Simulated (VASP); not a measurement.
# C (a cell with a defect) in VASP: a series of runs

Runs on C (a cell with a defect). Level: PBE+D3(BJ). Tasks: single point.

Program: VASP 6.6.1. These are calculated values, not measurements. Logs are shortened: lines on timing, memory, paths and dates and some standing lists are left out, and cuts for length are marked.

## (1) The cell of the first run

The cell holds a defect, 63 atoms: a = 7.140 Å, b = 7.140 Å, c = 7.140 Å, α = 90.00°, β = 90.00°, γ = 90.00°.

## (2) Single point, PBE+D3(BJ)

INCAR

```
  ALGO = Normal
  EDIFF = 1E-7
  ENCUT = 520
  GGA = PE
  ISIF = 2
  ISMEAR = -1
  IVDW = 12
  LASPH = T
  LCHARG = T
  LELF = T
  LREAL = Auto
  LVHAR = T
  LWAVE = F
  NBANDS = 163
  NELM = 100
  PREC = Accurate
  SIGMA = 0.05
```

KPOINTS

```
k-points
0
Gamma
  2 2 2
```

POSCAR

```
C
1.0
    7.1400000000      0.0000000000      0.0000000000
    0.0000000000      7.1400000000      0.0000000000
    0.0000000000      0.0000000000      7.1400000000
C
63
Direct
    0.4997943978     -0.0037373950      0.0045152661
    0.6244892157      0.1206647059      0.1263322129
    0.7467600840      0.2336862745     -0.0023697479
    0.8668767507      0.3731226891      0.1170078431
    0.7508522409     -0.0018913165      0.2516647059
    0.8752107843      0.1250543417      0.3750607843
    0.0012292717     -0.0015518207      0.0003236695
    0.1240648459      0.1246761905      0.1255128852
    0.2494953782      0.2505473389      0.0027457983
    0.3739383754      0.3752838936      0.1247721289
    0.4865824930      0.5066200280      0.0041072829
    0.6227784314      0.6210631653      0.1202878151
    0.7489928571      0.7479766106     -0.0016382353
    0.8745120448      0.8733137255      0.1242673669
    0.2498613445      0.0003093838      0.2514670868
    0.3757523810      0.1264189076      0.3772359944
    0.5000124650      0.2496675070      0.2505445378
    0.6240521008      0.3742344538      0.3749008403
    0.7469336134      0.4976619048      0.2463995798
    0.8734775910      0.6239978992      0.3719228291
    0.5013007003      0.0044768908      0.5046161064
    0.6321560224      0.1298084034      0.6336344538
    0.7511824930      0.2511067227      0.5010651261
    0.8746217087      0.3761774510      0.6247704482
    0.7529728291     -0.0028936975      0.7495693277
    0.8749722689      0.1214007003      0.8742648459
   -0.0030796919      0.4982350140     -0.0029180672
    0.1226565826      0.6240428571      0.1234172269
    0.2479873950      0.7507729692      0.0000752101
    0.3737100840      0.8733063025      0.1264109244
   -0.0024689076      0.2490784314      0.2479742297
    0.1239226891      0.3760712885      0.3737018207
    0.2478519608      0.5013843137      0.2505803922
    0.3744103641      0.6260984594      0.3748494398
    0.4986000000      0.7501549020      0.2507495798
    0.6253616246      0.8761275910      0.3761568627
    0.0016637255      0.0009703081      0.5002102241
    0.1274738095      0.1270610644      0.6262438375
    0.2525096639      0.2515775910      0.5026100840
    0.3774312325      0.3823054622      0.6284145658
    0.4999568627      0.5008948179      0.5002310924
    0.6254270308      0.6252322129      0.6241068627
    0.7506455182      0.7512098039      0.4971955182
    0.8764802521      0.8744729692      0.6234794118
    0.2558211485      0.0055558824      0.7515833333
    0.3839473389      0.1306703081      0.8845415966
    0.5285746499      0.2604051821      0.7865128852
    0.7596693277      0.5121605042      0.7356362745
    0.8732121849      0.6237932773      0.8723156863
   -0.0007523810      0.7493728291      0.2488773109
    0.1249773109      0.8753710084      0.3749598039
    0.0008134454      0.5016340336      0.4970542017
    0.1248522409      0.6267851541      0.6235858543
    0.2508696078      0.7522796919      0.5004065826
    0.3770474790      0.8780537815      0.6266948179
   -0.0000277311      0.2502043417      0.7503920168
    0.1244217087      0.3743457983      0.8744403361
    0.2490733894      0.5012721289      0.7492623249
    0.3736485994      0.6245457983      0.8741558824
    0.5003722689      0.7502047619      0.7501735294
    0.6249175070      0.8734170868      0.8751621849
    0.0025648459      0.7525417367      0.7480789916
    0.1276138655      0.8775127451      0.8749040616
```

Potentials or basis: VASP PAW PBE potentials, release 64 (C).

Run with:

```console
$ cat potpaw_PBE.64/C/POTCAR > POTCAR
$ mpirun -np 1 vasp_std > vasp.out
```

OUTCAR:

```text
EDIFF = 1E-7
   ENCUT = 520
   GGA = PE
   ISIF = 2
   ISMEAR = -1
   IVDW = 12
   LASPH = T
   LREAL = Auto
   NELM = 100
   PREC = Accurate
 IVDW          = 12

 ion  position               nearest neighbor table
   1  0.500  0.996  0.005-   2 1.53  30 1.53  46 1.53  61 1.56
   2  0.624  0.121  0.126-   3 1.50   1 1.53   5 1.54  17 1.56
   3  0.747  0.234  0.998-  26 1.50   2 1.50   4 1.57
   4  0.867  0.373  0.117-  19 1.54  27 1.55   3 1.57  31 1.59
   5  0.751  0.998  0.252-  36 1.53   2 1.54   6 1.54  14 1.55
   6  0.875  0.125  0.375-  31 1.54   5 1.54  37 1.55  23 1.55
   7  0.001  0.998  0.000-  63 1.54   8 1.54  26 1.55  14 1.55
   8  0.124  0.125  0.126-  31 1.54   9 1.54   7 1.54  15 1.55
   9  0.249  0.251  0.003-  10 1.53  46 1.54   8 1.54  57 1.56
  10  0.374  0.375  0.125-  11 1.51   9 1.53  17 1.56  33 1.56
  11  0.487  0.507  0.004-  59 1.49  10 1.51  12 1.52
  12  0.623  0.621  0.120-  11 1.52  19 1.54  13 1.55  35 1.58
  13  0.749  0.748  0.998-  61 1.54  49 1.54  12 1.55  14 1.55
  14  0.875  0.873  0.124-  50 1.54   7 1.55   5 1.55  13 1.55
  15  0.250  0.000  0.251-  51 1.54  30 1.55   8 1.55  16 1.56
  16  0.376  0.126  0.377-  39 1.54  17 1.54  21 1.55  15 1.56
  17  0.500  0.250  0.251-  18 1.54  16 1.54  10 1.56   2 1.56
[... 32 lines left out ...]
  50  0.999  0.749  0.249-  14 1.54  20 1.54  28 1.54  51 1.56
  51  0.125  0.875  0.375-  15 1.54  37 1.54  54 1.54  50 1.56
  52  0.001  0.502  0.497-  32 1.53  20 1.55  53 1.55  24 1.56
  53  0.125  0.627  0.624-  62 1.54  54 1.54  58 1.55  52 1.55
  54  0.251  0.752  0.500-  51 1.54  53 1.54  34 1.55  55 1.56
  55  0.377  0.878  0.627-  21 1.54  45 1.54  60 1.54  54 1.56
  56  1.000  0.250  0.750-  57 1.54  38 1.55  24 1.55  26 1.56
  57  0.124  0.374  0.874-  56 1.54  27 1.54  58 1.55   9 1.56
  58  0.249  0.501  0.749-  40 1.52  59 1.54  53 1.55  57 1.55
  59  0.374  0.625  0.874-  11 1.49  58 1.54  60 1.55  29 1.56
  60  0.500  0.750  0.750-  61 1.54  55 1.54  42 1.55  59 1.55
  61  0.625  0.873  0.875-  13 1.54  60 1.54  25 1.56   1 1.56
  62  0.003  0.753  0.748-  53 1.54  44 1.54  63 1.55  49 1.58
  63  0.128  0.878  0.875-  29 1.54   7 1.54  62 1.55  45 1.56

  LATTYP: Found a simple cubic cell.
 ALAT       =     7.1400000000

  Lattice vectors:

 A1 = (   7.1400000000,   0.0000000000,   0.0000000000)
 A2 = (   0.0000000000,   7.1400000000,   0.0000000000)
 A3 = (   0.0000000000,   0.0000000000,   7.1400000000)

Analysis of symmetry for initial positions (statically):
=====================================================================
 Subroutine PRICEL returns:
 Original cell was already a primitive cell.

 Routine SETGRP: Setting up the symmetry group for a
 simple cubic supercell.

[... 230 lines left out ...]
   ISYM   =      2    0-nonsym 1-usesym 2-fastsym
   POTIM  = 0.5000    time-step for ionic-motion
   TEBEG  =    0.0;   TEEND  =   0.0 temperature during run
   PSTRESS=    0.0 pullay stress
   NELECT =     252.0000    total number of electrons
   NUPDOWN=      -1.0000    fix difference up-down
   EMIN   =  10.00;   EMAX   =-10.00  energy-range for DOS
   EFERMI =   0.00;   METHOD = LEGACY
   ISMEAR =    -1;   SIGMA  =   0.05  broadening in eV -4-tet -1-fermi 0-gaus
   EFERMI_NEDOS =   21; number of points for ismear=-14 and -15
   IALGO  =     38    algorithm
   IMIX   =      4    mixing-type and parameters
     AMIX     =   0.40;   BMIX     =  1.00
     AMIX_MAG =   1.60;   BMIX_MAG =  1.00
  volume/ion in A,a.u.               =       5.78        38.99
  Fermi-wavevector in a.u.,A,eV,Ry     =   1.448250  2.736795 28.537232  2.097427
  Thomas-Fermi vector in A             =   2.566112
   LORBIT       =      0    0 simple, 1 ext, 2 COOP (PROOUT), +10 PAW based schemes
   GGA     = PE    functional components
   LHFCALC =     F    Hartree Fock is set to
   AEXX    =    0.0000 exact exchange contribution
   IVDW    =    12    specifies the selected vdW correction
   LEPSILON=     F    determine dielectric tensor
   LRPA    =     F    only Hartree local field effects (RPA)
 non-spin polarized calculation
  energy-cutoff  :      520.00
  volume of cell :      363.99
 maximum number of plane-waves:      9808
 NGX is ok and might be reduce to    54

 number of electron     252.0000001 magnetization

 Free energy of the ion-electron system (eV)
  ---------------------------------------------------
  ext. energy  EPLUGINS =         0.00000000
  ---------------------------------------------------
  free energy    TOTEN  =      -564.95128303 eV

  energy without entropy =     -564.90481923  energy(sigma->0) =     -564.92805113

 E-fermi :  10.7271     XC(G=0): -13.1604

 val. band max:       10.7162087166   @ k =   0.5000   0.0000   0.0000
 cond. band min:      10.7384693749   @ k =   0.0000   0.0000   0.5000
 fundamental gap:      0.0222606583
 Fermi energy:        10.7270734449

 k-point     1 :       0.0000    0.0000    0.0000
  band No.  band energies     occupation
      1     -11.9090      2.00000
      2      -9.7682      2.00000
      3      -9.7531      2.00000
      4      -9.6895      2.00000
      5      -9.6826      2.00000
      6      -9.5558      2.00000
[... 1117 lines left out ...]
    137      15.4963      0.00000
    138      15.5048      0.00000
 [bands above 138 left out]

------------------------ aborting loop because EDIFF is reached ----------------------------------------

 Edisp (eV)  -11.92551

 E8    (eV) :    -3.4335

  FORCE on cell =-STRESS in cart. coord.  units (eV):
  Direction    XX          YY          ZZ          XY          YZ          ZX
  --------------------------------------------------------------------------------------
  -------------------------------------------------------------------------------------
  Total     -13.30120    -3.25908   -15.45327    -5.83430    -7.59970    -8.54045
  in kB     -58.54730   -14.34533   -68.01997   -25.68056   -33.45127   -37.59212
  external pressure =      -46.97 kB  Pullay stress =        0.00 kB

 VOLUME and BASIS-vectors are now :
 -----------------------------------------------------------------------------
  energy-cutoff  :      520.00
  volume of cell :      363.99
      direct lattice vectors                 reciprocal lattice vectors
     7.140000000  0.000000000  0.000000000     0.140056022  0.000000000  0.000000000
     0.000000000  7.140000000  0.000000000     0.000000000  0.140056022  0.000000000
     0.000000000  0.000000000  7.140000000     0.000000000  0.000000000  0.140056022

 POSITION                                       TOTAL-FORCE (eV/Angst)
 -----------------------------------------------------------------------------------
      3.56853      7.11331      0.03224         0.015801      0.035889     -0.084600
      4.45885      0.86155      0.90201         0.001028      0.163619     -0.114997
      5.33187      1.66852      7.12308         0.563288     -0.021451      0.437216
      6.18950      2.66410      0.83544         0.096329      0.022283      0.081423
      5.36109      7.12650      1.79689         0.001509      0.018539      0.005483
      6.24900      0.89289      2.67793        -0.021502      0.023515      0.051284
[... 55 lines left out ...]
      0.01831      5.37315      5.34128         0.021415     -0.000118      0.036247
      0.91116      6.26544      6.24681        -0.048547     -0.019227      0.001284
 -----------------------------------------------------------------------------------
    total drift:                                0.026012     -0.019873      0.050370

  FREE ENERGIE OF THE ION-ELECTRON SYSTEM (eV)
  ---------------------------------------------------
  free  energy   TOTEN  =      -576.8767939659 eV

  energy  without entropy=     -576.8303301610  energy(sigma->0) =     -576.85356206
```

Run time: 39 min. Hardware: 1 thread of Intel Xeon 8259CL, shared host; peak memory 0.59 GiB.

Results:

```
Free energy                : -576.8768 eV
Pressure                   : -4.7 GPa
Largest force              : 3.971 eV/Å
Band gap on the k mesh     : zero (bands 126 and 127 overlap by 0.26 eV)
Dispersion energy per atom : -0.189 eV
```

Forces on the atoms (eV/Å):
```
C    0.016  0.036 -0.085
C    0.001  0.164 -0.115
C    0.563 -0.021  0.437
C    0.096  0.022  0.081
C    0.002  0.019  0.005
C   -0.022  0.024  0.051
C    0.024  0.004  0.025
C    0.055  0.021 -0.003
C    0.039  0.025 -0.078
C    0.165  0.020 -0.101
C   -0.014  0.671  0.451
C    0.002  0.149  0.121
C    0.017  0.053  0.042
C    0.012  0.042  0.018
C    0.016  0.014  0.013
C    0.029 -0.004  0.014
C    0.029  0.037 -0.025
C    0.032  0.031  0.041
C    0.034  0.024  0.055
C    0.032  0.011  0.038
C    0.011 -0.065 -0.050
C   -0.281  0.131  0.277
C   -0.010  0.009  0.015
C   -0.035 -0.001  0.067
C    0.017 -0.036  0.026
C    0.001  0.086  0.031
C    0.032  0.014  0.025
C    0.025  0.006  0.027
C   -0.027  0.068  0.041
C    0.039  0.056  0.008
C    0.104  0.000  0.101
C    0.136 -0.027  0.147
C    0.016  0.010  0.025
C    0.045 -0.059  0.082
C    0.027  0.090  0.104
C   -0.035  0.073  0.042
C   -0.012  0.001  0.007
C   -0.018 -0.028  0.010
C    0.089 -0.032  0.098
C    0.723 -0.425  0.768
C    0.065  0.035  0.028
C    0.008  0.056  0.023
C    0.030  0.046  0.005
C    0.008  0.043  0.040
C   -0.172 -0.150  0.027
C   -0.203 -0.217 -0.302
C   -1.985 -1.456 -3.116
C    0.071  0.234  0.045
C    0.032  0.063  0.048
C    0.010  0.007  0.015
C    0.005 -0.004  0.013
C    0.012  0.008  0.053
C    0.082 -0.065  0.068
C   -0.005 -0.020  0.008
C   -0.033 -0.031 -0.019
C   -0.007  0.024  0.018
C    0.033  0.039  0.023
C    0.019  0.043  0.074
C    0.061  0.085  0.067
C   -0.002  0.036 -0.001
C    0.024  0.033  0.009
C    0.021  0.000  0.036
C   -0.049 -0.019  0.001
```

Caveat: the k points lie up to 0.44 Å⁻¹ apart.

## (3) Single point, PBE+D3(BJ)

INCAR

```
PREC     = Accurate       # precision mode
ENCUT    = 520            # plane-wave cutoff, eV
EDIFF    = 1E-6           # SCF threshold, eV
ISMEAR   = -1             # smearing method
SIGMA    = 0.05           # smearing width, eV
LREAL    = Auto         
LASPH    = True           # aspherical terms in the spheres
NELM     = 80             # most SCF steps
ALGO     = Normal         # electronic algorithm
ISIF     = 2              # what is computed and relaxed
LWAVE    = False          # write WAVECAR
LCHARG   = True           # write CHGCAR
GGA      = PE             # functional
IVDW     = 12             # dispersion correction
LELF     = True           # ELF
LVHAR    = True         
NBANDS   = 163            # bands
```

KPOINTS

```
regular mesh
0
Gamma
  2 2 2
```

POSCAR

```
C
1.0
    7.1400000000      0.0000000000      0.0000000000
    0.0000000000      7.1400000000      0.0000000000
    0.0000000000      0.0000000000      7.1400000000
C
63
Direct
    0.5004194678     -0.0013686275      0.0042689076
    0.6251320728      0.1204306723      0.1286977591
    0.7410563025      0.2404338936     -0.0056172269
    0.8691184874      0.3733985994      0.1194063025
    0.7512043417     -0.0014504202      0.2516640056
    0.8769364146      0.1249049020      0.3741508403
    0.0008529412     -0.0005387955      0.0002911765
    0.1237019608      0.1246798319      0.1264796919
    0.2499336134      0.2507172269      0.0035598039
    0.3719382353      0.3754238095      0.1278740896
    0.4927935574      0.4913983193     -0.0047581232
    0.6236177871      0.6204246499      0.1205114846
    0.7491712885      0.7477599440     -0.0014679272
    0.8750581232      0.8735078431      0.1246570028
    0.2504035014      0.0007190476      0.2516194678
    0.3759211485      0.1266158263      0.3769591036
    0.5000116246      0.2498095238      0.2515387955
    0.6245689076      0.3748270308      0.3747095238
    0.7478942577      0.4983247899      0.2468957983
    0.8740673669      0.6245952381      0.3726875350
    0.5021378151      0.0046894958      0.5038921569
    0.6382471989      0.1209719888      0.6182798319
    0.7512851541      0.2508296919      0.5003798319
    0.8758446779      0.3757106443      0.6236911765
    0.7509413165      0.0002764706      0.7496703081
    0.8754326331      0.1222170868      0.8744096639
   -0.0025533613      0.4987389356     -0.0021379552
    0.1232521008      0.6247596639      0.1239596639
    0.2497215686      0.7498994398     -0.0001131653
    0.3740830532      0.8733364146      0.1268051821
   -0.0026878151      0.2500928571      0.2474200280
    0.1223154062      0.3769086835      0.3723802521
    0.2484225490      0.5015102241      0.2504847339
    0.3742528011      0.6278177871      0.3737064426
    0.4995575630      0.7488694678      0.2488247899
    0.6263089636      0.8742393557      0.3748324930
    0.0022485994      0.0015480392      0.5008872549
    0.1279983193      0.1278816527      0.6267079832
    0.2516518207      0.2526383754      0.5010886555
    0.3651634454      0.3893351541      0.6125595238
    0.4994773109      0.5008620448      0.4996717087
    0.6249389356      0.6247060224      0.6240645658
    0.7504971989      0.7501092437      0.4988809524
    0.8770474790      0.8744246499      0.6235665266
    0.2580481793      0.0079766106      0.7518289916
    0.3783759104      0.1275761905      0.8912117647
    0.5965152661      0.3385549020      0.8648044818
    0.7473420168      0.4964061625      0.7427127451
    0.8723693277      0.6223431373      0.8733596639
   -0.0000485994      0.7500183473      0.2495922969
    0.1256813725      0.8761120448      0.3755753501
    0.0000628852      0.5014037815      0.4981971989
    0.1241301120      0.6279392157      0.6233166667
    0.2514425770      0.7530683473      0.5009654062
    0.3779917367      0.8786009804      0.6273253501
    0.0005077031      0.2505280112      0.7506012605
    0.1249591036      0.3745873950      0.8747301120
    0.2503640056      0.5001560224      0.7487722689
    0.3737691877      0.6238925770      0.8738400560
    0.5008780112      0.7500623249      0.7507257703
    0.6249200280      0.8744414566      0.8752722689
    0.0009722689      0.7512703081      0.7488750700
    0.1274228291      0.8770270308      0.8758774510
```

Potentials or basis: VASP PAW PBE potentials, release 64 (C).

Run with:

```console
$ cat potpaw_PBE.64/C/POTCAR > POTCAR
$ mpirun -np 1 vasp_std > vasp.out
```

Run time: 22 min. Hardware: 1 thread of Intel Xeon 8481C, shared host; peak memory 0.58 GiB.

It converged, with:

```yaml
Free_energy: -576.8843 eV
Pressure: -4.7 GPa
Largest_force: 3.964 eV/Å
Band_gap_on_the_k_mesh: zero (bands 126 and 127 overlap by 0.26 eV)
Dispersion_energy_per_atom: -0.189 eV
```

Forces in eV/Å, atoms in the order of the input:
```
C    0.013  0.121 -0.159
C   -0.020  0.093 -0.036
C    0.193  0.305  0.206
C    0.164 -0.023  0.161
C   -0.027 -0.014 -0.052
C    0.024 -0.048 -0.055
C   -0.056 -0.003 -0.031
C   -0.025 -0.037 -0.001
C    0.014 -0.012 -0.083
C   -0.012 -0.023  0.024
C    0.285 -0.283 -0.142
C   -0.021  0.047  0.063
C   -0.027 -0.017 -0.004
C   -0.013 -0.002 -0.017
C   -0.001 -0.017 -0.037
C   -0.022 -0.053 -0.059
C   -0.027 -0.010 -0.026
C   -0.002  0.002 -0.032
C    0.032  0.007  0.034
C    0.009 -0.007  0.025
C   -0.008 -0.117 -0.151
C    0.031 -0.457 -0.670
C   -0.054 -0.057 -0.088
C   -0.024 -0.073 -0.047
C   -0.157  0.089 -0.025
C   -0.035  0.090 -0.011
C    0.014 -0.014  0.021
C    0.001 -0.014 -0.004
C    0.015 -0.047 -0.031
C   -0.007  0.007 -0.025
C    0.041  0.002  0.020
C   -0.019 -0.036  0.007
C   -0.012 -0.042 -0.033
C   -0.021 -0.020 -0.032
C    0.029 -0.047 -0.073
C   -0.033 -0.097 -0.094
C   -0.024 -0.021 -0.010
C   -0.041 -0.033 -0.022
C   -0.027 -0.045 -0.060
C   -0.063 -0.047 -0.206
C   -0.011 -0.023 -0.070
C   -0.074 -0.035 -0.041
C   -0.036 -0.080  0.056
C   -0.018 -0.019 -0.011
C   -0.092 -0.075 -0.017
C   -0.576 -0.464  0.029
C    1.978  3.115  1.449
C   -0.703 -0.761  0.420
C   -0.079 -0.100  0.040
C   -0.008 -0.009 -0.005
C   -0.018 -0.024 -0.008
C   -0.087 -0.066  0.066
C   -0.015 -0.058 -0.008
C   -0.028 -0.034 -0.012
C   -0.034 -0.061 -0.038
C   -0.034 -0.017 -0.028
C    0.005 -0.014 -0.019
C    0.037 -0.071 -0.011
C    0.020 -0.016  0.003
C   -0.033 -0.032 -0.025
C   -0.035  0.035 -0.036
C   -0.131 -0.132  0.022
C   -0.116 -0.108  0.001
```

Stress tensor (GPa, compression positive):
```
-5.89 -3.76 -2.52
-3.76 -6.85 -3.33
-2.52 -3.33 -1.39
```

Levels at points of the mesh, in eV from the Fermi level:
| k point | band 124 | band 125 | band 126 | band 127 | band 128 | band 129 |
| --- | --- | --- | --- | --- | --- | --- |
| (0.00, 0.00, 0.00) | -1.93 | -1.75 | 0.25 | 0.47 | 1.05 | 2.95 |
| (0.50, 0.00, 0.00) | -2.87 | -2.45 | -0.18 | -0.01 | 0.73 | 2.93 |
| (0.00, 0.50, 0.00) | -2.84 | -2.46 | -0.19 | 0.01 | 0.69 | 2.97 |
| (0.00, 0.00, 0.50) | -2.97 | -2.43 | -0.28 | 0.09 | 0.82 | 2.82 |
| (0.50, 0.50, 0.00) | -2.13 | -2.07 | -0.61 | 0.29 | 0.97 | 4.10 |
| (0.00, 0.50, 0.50) | -2.07 | -2.01 | -0.28 | 0.09 | 0.85 | 4.26 |
| (0.50, 0.00, 0.50) | -2.06 | -1.99 | -0.19 | 0.09 | 0.75 | 4.30 |
| (0.50, 0.50, 0.50) | -2.93 | -2.67 | -0.03 | 0.25 | 0.92 | 4.11 |

Caveat: the k points lie up to 0.44 Å⁻¹ apart.

The gap in the log of VASP goes by the Fermi energy; the results here count the filled bands.